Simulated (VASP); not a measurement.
# NbRu3 (Pm-3m) in VASP: a series of runs, part 2 of 2

VASP 6.6.1.

## (3) Electric field gradients, LDA (15.19 Å³/atom)

The input, INCAR:

```
PREC     = Accurate       # precision mode
ENCUT    = 520            # plane-wave cutoff, eV
EDIFF    = 1E-8           # SCF threshold, eV
ISMEAR   = -1             # smearing method
SIGMA    = 0.05           # smearing width, eV
LREAL    = False          # projectors in reciprocal space
LASPH    = True           # aspherical terms in the spheres
NELM     = 60             # most SCF steps
ALGO     = Normal         # electronic algorithm
ISIF     = 2              # what is computed and relaxed
LWAVE    = False          # write WAVECAR
LCHARG   = False          # write CHGCAR
LEFG     = True         
NBANDS   = 36             # bands
```

The input, KPOINTS:

```
Automatic mesh
0
Gamma
  9 9 9
```

The input, POSCAR:

```
NbRu3
1.0
    3.9310584868      0.0000000000      0.0000000000
    0.0000000000      3.9310584868      0.0000000000
    0.0000000000      0.0000000000      3.9310584868
Nb Ru
1 3
Direct
    0.0000000000      0.0000000000      0.0000000000
    0.0000000000      0.5000000000      0.5000000000
    0.5000000000      0.0000000000      0.5000000000
    0.5000000000      0.5000000000      0.0000000000
```

Potentials or basis: VASP PAW LDA potentials, release 64 (Nb_sv, Ru_pv).

Command:

```sh
> cat potpaw_LDA.64/Nb_sv/POTCAR potpaw_LDA.64/Ru_pv/POTCAR > POTCAR
> mpirun -np 1 vasp_std > vasp.out
```

OUTCAR:

```text
PREC = Accurate
   ENCUT = 520
   EDIFF = 1E-8
   ISMEAR = -1
   LREAL = False
   LASPH = True
   NELM = 60
   ISIF = 2

 ion  position               nearest neighbor table
   1  0.000  0.000  0.000-   2 2.78   3 2.78   4 2.78   2 2.78   3 2.78   2 2.78   4 2.78   2 2.78
                             3 2.78   4 2.78   3 2.78   4 2.78
   2  0.000  0.500  0.500-   1 2.78   3 2.78   4 2.78   1 2.78   4 2.78   1 2.78   3 2.78   1 2.78
                             3 2.78   4 2.78   4 2.78   3 2.78
   3  0.500  0.000  0.500-   1 2.78   2 2.78   4 2.78   1 2.78   4 2.78   2 2.78   4 2.78   4 2.78
                             1 2.78   2 2.78   1 2.78   2 2.78
   4  0.500  0.500  0.000-   1 2.78   2 2.78   3 2.78   2 2.78   3 2.78   1 2.78   3 2.78   3 2.78
                             1 2.78   2 2.78   2 2.78   1 2.78

  LATTYP: Found a simple cubic cell.
 ALAT       =     3.9310584868

  Lattice vectors:

 A1 = (   3.9310584868,   0.0000000000,   0.0000000000)
 A2 = (   0.0000000000,   3.9310584868,   0.0000000000)
 A3 = (   0.0000000000,   0.0000000000,   3.9310584868)

Analysis of symmetry for initial positions (statically):
=====================================================================
 Subroutine PRICEL returns:
 Original cell was already a primitive cell.

 Routine SETGRP: Setting up the symmetry group for a
 simple cubic supercell.

 Subroutine GETGRP returns: Found 48 space group operations
 (whereof 48 operations were pure point group operations)
 out of a pool of 48 trial point group operations.

The static configuration has the point symmetry O_h .

Analysis of symmetry for dynamics (positions and initial velocities):
=====================================================================
 Subroutine PRICEL returns:
 Original cell was already a primitive cell.

 Routine SETGRP: Setting up the symmetry group for a
 simple cubic supercell.

 Subroutine GETGRP returns: Found 48 space group operations
 (whereof 48 operations were pure point group operations)
 out of a pool of 48 trial point group operations.

The dynamic configuration has the point symmetry O_h .

 Subroutine INISYM returns: Found 48 space group operations
 (whereof 48 operations are pure point group operations),
 and found     1 'primitive' translations

----------------------------------------------------------------------------------------

                                     Primitive cell

  volume of cell :      60.7475

  direct lattice vectors                    reciprocal lattice vectors
     3.931058487  0.000000000  0.000000000     0.254384412  0.000000000  0.000000000
     0.000000000  3.931058487  0.000000000     0.000000000  0.254384412  0.000000000
     0.000000000  0.000000000  3.931058487     0.000000000  0.000000000  0.254384412

  length of vectors
     3.931058487  3.931058487  3.931058487     0.254384412  0.254384412  0.254384412

  position of ions in fractional coordinates (direct lattice)
     0.000000000  0.000000000  0.000000000
     0.000000000  0.500000000  0.500000000
[... 95 lines left out ...]
   EFERMI =   0.00;   METHOD = LEGACY
   ISMEAR =    -1;   SIGMA  =   0.05  broadening in eV -4-tet -1-fermi 0-gaus
   EFERMI_NEDOS =   21; number of points for ismear=-14 and -15
   IALGO  =     38    algorithm
   IMIX   =      4    mixing-type and parameters
     AMIX     =   0.40;   BMIX     =  1.00
     AMIX_MAG =   1.60;   BMIX_MAG =  1.00
  volume/ion in A,a.u.               =      15.19       102.49
  Fermi-wavevector in a.u.,A,eV,Ry     =   1.583749  2.992851 34.126941  2.508259
  Thomas-Fermi vector in A             =   2.683472
   LORBIT       =      0    0 simple, 1 ext, 2 COOP (PROOUT), +10 PAW based schemes
   GGA     = CA    functional components
   LHFCALC =     F    Hartree Fock is set to
   AEXX    =    0.0000 exact exchange contribution
   IVDW    =     0    specifies the selected vdW correction
   LEPSILON=     F    determine dielectric tensor
   LRPA    =     F    only Hartree local field effects (RPA)
 non-spin polarized calculation
  energy-cutoff  :      520.00
  volume of cell :       60.75
 maximum number of plane-waves:      1654
 NGX is ok and might be reduce to    30

 number of electron      54.9999970 magnetization

 Free energy of the ion-electron system (eV)
  ---------------------------------------------------
  ext. energy  EPLUGINS =         0.00000000
  ---------------------------------------------------
  free energy    TOTEN  =       -43.53752939 eV

  energy without entropy =      -43.49099684  energy(sigma->0) =      -43.51426311

 E-fermi :  11.3742     XC(G=0): -13.6825

 val. band max:       11.3694640909   @ k =   0.4444   0.3333   0.3333
 cond. band min:      11.3909123340   @ k =   0.2222   0.2222   0.2222
 fundamental gap:      0.0214482432
 Fermi energy:        11.3741788052

 k-point     1 :       0.0000    0.0000    0.0000
  band No.  band energies     occupation
      1     -43.1344      2.00000
      2     -31.0658      2.00000
      3     -31.0658      2.00000
      4     -31.0658      2.00000
      5     -30.7221      2.00000
      6     -30.7221      2.00000
[... 925 lines left out ...]
     35      15.0683      0.00000
     36      17.6242      0.00000

 [... further k-points ...]

------------------------ aborting loop because EDIFF is reached ----------------------------------------

  FORCE on cell =-STRESS in cart. coord.  units (eV):
  Direction    XX          YY          ZZ          XY          YZ          ZX
  --------------------------------------------------------------------------------------
  -------------------------------------------------------------------------------------
  Total       -7.6733813     -7.6733813     -7.6733813     -0.0000000     -0.0000000      0.0000000
  in kB     -202.3805853   -202.3805853   -202.3805853     -0.0000000     -0.0000000      0.0000000
  external PRESSURE =    -202.3805853 kB  Pullay stress =       0.0000000 kB

 VOLUME and BASIS-vectors are now :
 -----------------------------------------------------------------------------
  energy-cutoff  :      520.00
  volume of cell :       60.75
      direct lattice vectors                 reciprocal lattice vectors
     3.931058487  0.000000000  0.000000000     0.254384412  0.000000000  0.000000000
     0.000000000  3.931058487  0.000000000     0.000000000  0.254384412  0.000000000
     0.000000000  0.000000000  3.931058487     0.000000000  0.000000000  0.254384412

 POSITION                                       TOTAL-FORCE (eV/Angst)
 -----------------------------------------------------------------------------------
      0.00000      0.00000      0.00000         0.000000      0.000000      0.000000
      0.00000      1.96553      1.96553         0.000000      0.000000      0.000000
      1.96553      0.00000      1.96553         0.000000      0.000000      0.000000
      1.96553      1.96553      0.00000         0.000000      0.000000      0.000000
 -----------------------------------------------------------------------------------
    total drift:                                0.000000      0.000000     -0.000000

  FREE ENERGIE OF THE ION-ELECTRON SYSTEM (eV)
  ---------------------------------------------------
  free  energy   TOTEN  =       -43.5375293878 eV

  energy  without entropy=      -43.4909968371  energy(sigma->0) =      -43.51426311

 Electric field gradients (V/A^2)
---------------------------------------------------------------------
 ion       V_xx      V_yy      V_zz      V_xy      V_xz      V_yz
---------------------------------------------------------------------
   1       0.000    -0.000    -0.000     0.000     0.000    -0.000
   2      -7.276     3.638     3.638     0.000     0.000     0.000
   3       3.638    -7.276     3.638     0.000    -0.000    -0.000
   4       3.638     3.638    -7.276     0.000    -0.000    -0.000
---------------------------------------------------------------------

 Electric field gradients after diagonalization (V/A^2)
 (convention: |V_zz| > |V_xx| > |V_yy|)
----------------------------------------------------------------------
 ion       V_xx      V_yy      V_zz     asymmetry (V_yy - V_xx)/ V_zz
----------------------------------------------------------------------
   1      -0.000     0.000    -0.000      -0.337
   2       3.638     3.638    -7.276       0.000
   3       3.638     3.638    -7.276       0.000
   4       3.638     3.638    -7.276       0.000
----------------------------------------------------------------------

           NMR quadrupolar parameters

 Cq : quadrupolar parameter    Cq=e*Q*V_zz/h
 eta: asymmetry parameters     (V_yy - V_xx)/ V_zz
 Q  : nuclear electric quadrupole moment in mb (millibarn)
----------------------------------------------------------------------
 ion       Cq(MHz)       eta       Q (mb)
----------------------------------------------------------------------
   1      -0.000      -0.337       1.000
   2      -0.018       0.000       1.000
   3      -0.018       0.000       1.000
   4      -0.018       0.000       1.000
----------------------------------------------------------------------
```

It took 76 s on 1 thread of Intel Xeon 8481C, shared host; peak memory 0.19 GiB.

What came out:

```
Free energy                             : -43.5375 eV
Pressure                                : -20.2 GPa
Band gap on the k mesh                  : zero (an odd number of electrons rules out a gap without spin polarisation)
Largest electric field gradient by atom : Nb -0.0; Ru -7.3 V/Å²
```

Electric field gradients, principal values (V/Å²):
```tsv
atom	least	middle	greatest (by size)
1 Nb	0.000	0.000	0.000
2 Ru	3.638	3.638	-7.276
3 Ru	3.638	3.638	-7.276
4 Ru	3.638	3.638	-7.276
```

Caveat: the cell stands under tension; without QUAD_EFG the Cq values of the log hold for a quadrupole moment of 1 mb, not for the nuclei.

The gap in the log of VASP goes by the Fermi energy; the results here count the filled bands.